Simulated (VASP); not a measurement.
# CrO2 (P6_3/mmc) in VASP: a series of runs

CrO2 is run at these levels: PBEsol; tasks: single point, relaxation of cell and atoms.

All numbers are computed with VASP 6.6.1; they aren't measurements. Logs are shortened: lines on timing, memory, paths and dates and some standing lists are left out, and cuts for length are marked.

## 1. The cell of the first run

Symmetry: P6_3/mmc, No. 194, hexagonal system. Conventional cell: a = 2.588 Å, b = 2.588 Å, c = 10.720 Å, α = 90.00°, β = 90.00°, γ = 120.00°. Cr (site symmetry -6m2) has 6 O at 1.88 Å and 6 Cr at 2.59 Å within 2.6 Å. O (site symmetry 3m) has 3 Cr at 1.88 Å and 7 O at 2.30 to 2.59 Å within 2.6 Å.

## 2. Single point, PBEsol

Contents of INCAR:

```
PREC = Accurate ; ENCUT = 520
EDIFF = 1E-6 ; ISMEAR = 0
SIGMA = 0.1 ; LREAL = F
LASPH = T ; NELM = 80
ALGO = Normal ; ISIF = 2
LWAVE = F ; LCHARG = T
GGA = PS ; LELF = T
LVHAR = T ; NBANDS = 33
```

Contents of KPOINTS:

```
regular mesh
0
Gamma
  12 12 2
```

Contents of POSCAR:

```
CrO2
1.0
    2.5875457527      0.0000000000      0.0000000000
   -1.2937728764      2.2408803553      0.0000000000
    0.0000000000      0.0000000000     10.7203701415
Cr O
2 4
Direct
    0.6666666667      0.3333333333      0.2500000000
    0.3333333333      0.6666666667      0.7500000000
    0.6666666667      0.3333333333      0.6428329955
    0.3333333333      0.6666666667      0.3571670045
    0.6666666667      0.3333333333      0.8571670045
    0.3333333333      0.6666666667      0.1428329955
```

Potentials or basis: VASP PAW PBE potentials, release 64 (Cr_pv, O).

Started as:

```sh
$ cat potpaw_PBE.64/Cr_pv/POTCAR potpaw_PBE.64/O/POTCAR > POTCAR
$ mpirun -np 1 vasp_std > vasp.out
```

OUTCAR:

```text
PREC = Accurate
   ENCUT = 520
   EDIFF = 1E-6
   ISMEAR = 0
   LREAL = F
   LASPH = T
   NELM = 80
   ISIF = 2
   GGA = PS

 ion  position               nearest neighbor table
   1  0.667  0.333  0.250-   4 1.88   6 1.88   4 1.88   6 1.88   4 1.88   6 1.88
   2  0.333  0.667  0.750-   3 1.88   5 1.88   3 1.88   5 1.88   3 1.88   5 1.88
   3  0.667  0.333  0.643-   2 1.88   2 1.88   2 1.88
   4  0.333  0.667  0.357-   1 1.88   1 1.88   1 1.88
   5  0.667  0.333  0.857-   2 1.88   2 1.88   2 1.88
   6  0.333  0.667  0.143-   1 1.88   1 1.88   1 1.88

  LATTYP: Found a hexagonal cell.
 ALAT       =     2.5875457527
 C/A-ratio  =     4.1430649604

  Lattice vectors:

 A1 = (   2.5875457527,   0.0000000000,   0.0000000000)
 A2 = (  -1.2937728764,   2.2408803553,   0.0000000000)
 A3 = (   0.0000000000,   0.0000000000,  10.7203701415)

Analysis of symmetry for initial positions (statically):
=====================================================================
 Subroutine PRICEL returns:
 Original cell was already a primitive cell.

 Routine SETGRP: Setting up the symmetry group for a
 hexagonal supercell.

 Subroutine GETGRP returns: Found 24 space group operations
 (whereof 12 operations were pure point group operations)
 out of a pool of 24 trial point group operations.

The static configuration has the point symmetry D_3d.
 The point group associated with its full space group is D_6h.

Analysis of symmetry for dynamics (positions and initial velocities):
=====================================================================
 Subroutine PRICEL returns:
 Original cell was already a primitive cell.

 Routine SETGRP: Setting up the symmetry group for a
 hexagonal supercell.

 Subroutine GETGRP returns: Found 24 space group operations
 (whereof 12 operations were pure point group operations)
 out of a pool of 24 trial point group operations.

The dynamic configuration has the point symmetry D_3d.
 The point group associated with its full space group is D_6h.

 Subroutine INISYM returns: Found 24 space group operations
 (whereof 12 operations are pure point group operations),
 and found     1 'primitive' translations

----------------------------------------------------------------------------------------

                                     Primitive cell

  volume of cell :      62.1608

  direct lattice vectors                    reciprocal lattice vectors
     2.587545753  0.000000000  0.000000000     0.386466596  0.223126593  0.000000000
    -1.293772876  2.240880355  0.000000000     0.000000000  0.446253187  0.000000000
     0.000000000  0.000000000 10.720370142     0.000000000  0.000000000  0.093280361

  length of vectors
     2.587545753  2.587545753 10.720370142     0.446253187  0.446253187  0.093280361

  position of ions in fractional coordinates (direct lattice)
     0.666666667  0.333333333  0.250000000
     0.333333333  0.666666667  0.750000000
     0.666666667  0.333333333  0.642832996
     0.333333333  0.666666667  0.357167004
     0.666666667  0.333333333  0.857167004
     0.333333333  0.666666667  0.142832996

  ion indices of the primitive-cell ions
   primitive index   ion index
                 1           1
                 2           2
                 3           3
                 4           4
                 5           5
                 6           6

----------------------------------------------------------------------------------------

 KPOINTS: regular mesh

Automatic generation of k-mesh.
 Grid dimensions read from file:
 generate k-points for:   12   12    2

 Generating k-lattice:

  Cartesian coordinates                     Fractional coordinates (reciprocal lattice)
     0.032205550  0.018593883  0.000000000     0.083333333 -0.000000000  0.000000000
     0.000000000  0.037187766  0.000000000     0.000000000  0.083333333  0.000000000
     0.000000000  0.000000000  0.046640181     0.000000000  0.000000000  0.500000000

  Length of vectors
     0.037187766  0.037187766  0.046640181

  Shift w.r.t. Gamma in fractional coordinates (k-lattice)
     0.000000000  0.000000000  0.000000000

 Subroutine IBZKPT returns following result:
 ===========================================

 Found     38 irreducible k-points:

 Following reciprocal coordinates:
            Coordinates               Weight
  0.000000  0.000000  0.000000      1.000000
  0.083333  0.000000  0.000000      6.000000
  0.166667 -0.000000  0.000000      6.000000
  0.250000 -0.000000  0.000000      6.000000
  0.333333 -0.000000  0.000000      6.000000
  0.416667 -0.000000  0.000000      6.000000
[... 16 lines left out ...]
  0.250000 -0.000000  0.500000      6.000000
  0.333333 -0.000000  0.500000      6.000000
 [... further k-points ...]
   k-points           NKPTS =     38   k-points in BZ     NKDIM =     38   number of bands    NBANDS=     33
   number of dos      NEDOS =    301   number of ions     NIONS =      6
   total plane-waves  NPLWV =  32000
   dimension x,y,z NGX =    20 NGY =   20 NGZ =   80
   dimension x,y,z NGXF=    40 NGYF=   40 NGZF=  160
   ions per type =               2   4
   NGX,Y,Z   is equivalent  to a cutoff of  12.85, 12.85, 12.41 a.u.
   NGXF,Y,Z  is equivalent  to a cutoff of  25.70, 25.70, 24.81 a.u.
 SYSTEM =  unknown system
   PREC   = accura    normal or accurate (medium, high low for compatibility)
   ISTART =      0    job   : 0-new  1-cont  2-samecut
   ICHARG =      2    charge: 1-file 2-atom 10-const
   ISPIN  =      1    spin polarized calculation?
   LNONCOLLINEAR =      F non collinear calculations
   LSORBIT =      F    spin-orbit coupling
   LASPH  =      T    aspherical Exc in radial PAW
   ENCUT  =  520.0 eV  38.22 Ry    6.18 a.u.   4.81  4.81 19.93*2*pi/ulx,y,z
   NELM   =     80;   NELMIN=  2; NELMDL= -5     # of ELM steps
   EDIFF  = 0.1E-05   stopping-criterion for ELM
   LREAL  =      F    real-space projection
   EDIFFG = 0.1E-04   stopping-criterion for IOM
   NSW    =      0    number of steps for IOM
   IBRION =     -1    ionic relax: 0-MD 1-quasi-New 2-CG
   NFREE  =      0    steps in history (QN), initial steepest desc. (CG)
   ISIF   =      2    stress and relaxation
   ISYM   =      2    0-nonsym 1-usesym 2-fastsym
   POTIM  = 0.5000    time-step for ionic-motion
   TEBEG  =    0.0;   TEEND  =   0.0 temperature during run
   PSTRESS=    0.0 pullay stress
   NELECT =      48.0000    total number of electrons
   NUPDOWN=      -1.0000    fix difference up-down
   EMIN   =  10.00;   EMAX   =-10.00  energy-range for DOS
   EFERMI =   0.00;   METHOD = LEGACY
   ISMEAR =     0;   SIGMA  =   0.10  broadening in eV -4-tet -1-fermi 0-gaus
   EFERMI_NEDOS =   21; number of points for ismear=-14 and -15
   IALGO  =     38    algorithm
   IMIX   =      4    mixing-type and parameters
     AMIX     =   0.40;   BMIX     =  1.00
     AMIX_MAG =   1.60;   BMIX_MAG =  1.00
  volume/ion in A,a.u.               =      10.36        69.91
  Fermi-wavevector in a.u.,A,eV,Ry     =   1.501930  2.838237 30.691945  2.255794
  Thomas-Fermi vector in A             =   2.613237
   LORBIT       =      0    0 simple, 1 ext, 2 COOP (PROOUT), +10 PAW based schemes
   GGA     = PS    functional components
   LHFCALC =     F    Hartree Fock is set to
   AEXX    =    0.0000 exact exchange contribution
   IVDW    =     0    specifies the selected vdW correction
   LEPSILON=     F    determine dielectric tensor
   LRPA    =     F    only Hartree local field effects (RPA)
 non-spin polarized calculation
 Gauss-broadening in eV      SIGMA  =   0.10
  energy-cutoff  :      520.00
  volume of cell :       62.16
 maximum number of plane-waves:      1698
 NGX is ok and might be reduce to    20
   NGX =  9   NGY =  9   NGZ = 39

 number of electron      48.0000000 magnetization

 Free energy of the ion-electron system (eV)
  ---------------------------------------------------
  ext. energy  EPLUGINS =         0.00000000
  ---------------------------------------------------
  free energy    TOTEN  =       -52.26129370 eV

  energy without entropy =      -52.26115318  energy(sigma->0) =      -52.26122344

 E-fermi :   4.6619     XC(G=0): -11.1954

 val. band max:        4.5519967173   @ k =   0.0000   0.0000   0.0000
 cond. band min:       4.8338450435   @ k =   0.3333   0.3333   0.5000
 fundamental gap:      0.2818483262
 Fermi energy:         4.6619437152

 k-point     1 :       0.0000    0.0000    0.0000
  band No.  band energies     occupation
      1     -39.8843      2.00000
      2     -39.8842      2.00000
      3     -39.6089      2.00000
      4     -39.6089      2.00000
      5     -39.6089      2.00000
      6     -39.6089      2.00000
[... 25 lines left out ...]
     32       6.1255      0.00000
     33      10.1754      0.00000

 k-point     2 :       0.0833    0.0000    0.0000
  band No.  band energies     occupation
      1     -39.8741      2.00000
      2     -39.8740      2.00000
      3     -39.6573      2.00000
      4     -39.6573      2.00000
      5     -39.6191      2.00000
      6     -39.6191      2.00000
[... 25 lines left out ...]
     32       6.2700      0.00000
     33      10.1478      0.00000

 k-point     3 :       0.1667   -0.0000    0.0000
  band No.  band energies     occupation
      1     -39.8462      2.00000
      2     -39.8462      2.00000
      3     -39.7881      2.00000
      4     -39.7881      2.00000
      5     -39.6469      2.00000
      6     -39.6469      2.00000
[... 25 lines left out ...]
     32       6.6210      0.00000
     33      10.1443      0.00000

 k-point     4 :       0.2500   -0.0000    0.0000
  band No.  band energies     occupation
      1     -39.9636      2.00000
      2     -39.9636      2.00000
      3     -39.8080      2.00000
      4     -39.8080      2.00000
      5     -39.6847      2.00000
      6     -39.6847      2.00000
[... 673 lines left out ...]
     32       6.6165      0.00000
     33      10.1446      0.00000

 k-point    23 :       0.2500   -0.0000    0.5000
  band No.  band energies     occupation
      1     -39.9636      2.00000
      2     -39.9636      2.00000
      3     -39.8080      2.00000
      4     -39.8080      2.00000
      5     -39.6847      2.00000
      6     -39.6847      2.00000
[... 25 lines left out ...]
     32       7.0177      0.00000
     33      10.1457      0.00000

 k-point    24 :       0.3333   -0.0000    0.5000
  band No.  band energies     occupation
      1     -40.1356      2.00000
      2     -40.1356      2.00000
      3     -39.7696      2.00000
      4     -39.7696      2.00000
      5     -39.7223      2.00000
      6     -39.7223      2.00000
[... 25 lines left out ...]
     32       7.3570      0.00000
     33      10.1461      0.00000

 [... further k-points ...]

------------------------ aborting loop because EDIFF is reached ----------------------------------------

  FORCE on cell =-STRESS in cart. coord.  units (eV):
  Direction    XX          YY          ZZ          XY          YZ          ZX
  --------------------------------------------------------------------------------------
  -------------------------------------------------------------------------------------
  Total        0.4307419      0.4307419      0.4462487     -0.0000000      0.0000000     -0.0000000
  in kB       11.1022565     11.1022565     11.5019400     -0.0000000      0.0000000     -0.0000000
  external PRESSURE =      11.2354843 kB  Pullay stress =       0.0000000 kB

 VOLUME and BASIS-vectors are now :
 -----------------------------------------------------------------------------
  energy-cutoff  :      520.00
  volume of cell :       62.16
      direct lattice vectors                 reciprocal lattice vectors
     2.587545753  0.000000000  0.000000000     0.386466596  0.223126593  0.000000000
    -1.293772876  2.240880355  0.000000000     0.000000000  0.446253187  0.000000000
     0.000000000  0.000000000 10.720370142     0.000000000  0.000000000  0.093280361

 POSITION                                       TOTAL-FORCE (eV/Angst)
 -----------------------------------------------------------------------------------
      1.29377      0.74696      2.68009        -0.000000     -0.000000      0.000000
     -0.00000      1.49392      8.04028         0.000000     -0.000000      0.000000
      1.29377      0.74696      6.89141        -0.000000      0.000000     -0.112666
     -0.00000      1.49392      3.82896         0.000000     -0.000000      0.112666
      1.29377      0.74696      9.18915        -0.000000      0.000000      0.112666
     -0.00000      1.49392      1.53122        -0.000000     -0.000000     -0.112666
 -----------------------------------------------------------------------------------
    total drift:                               -0.000000      0.000000     -0.000000

  FREE ENERGIE OF THE ION-ELECTRON SYSTEM (eV)
  ---------------------------------------------------
  free  energy   TOTEN  =       -52.2612936956 eV

  energy  without entropy=      -52.2611531764  energy(sigma->0) =      -52.26122344
```

Wall time 40 s (1 thread of Intel Xeon 6975P-C (Granite Rapids), shared host); peak memory 0.21 GiB.

Results:

```
Free energy            : -52.2613 eV
Pressure               : 1.1 GPa
Largest force          : 0.113 eV/Å
Band gap on the k mesh : 0.28 eV (least direct gap 1.54 eV)
```

Forces on the atoms (eV/Å):
```
Cr   0.000  0.000  0.000
Cr   0.000  0.000  0.000
O    0.000  0.000 -0.113
O    0.000  0.000  0.113
O    0.000  0.000  0.113
O    0.000  0.000 -0.113
```

Caveat: semilocal functionals underestimate gaps, and a narrow one can read as zero; the PAW data sets were made with another functional, which shifts forces and pressure a little; the run has no spin polarisation. A k mesh can miss the band edges.

(Part 1 of 2 ends here.)
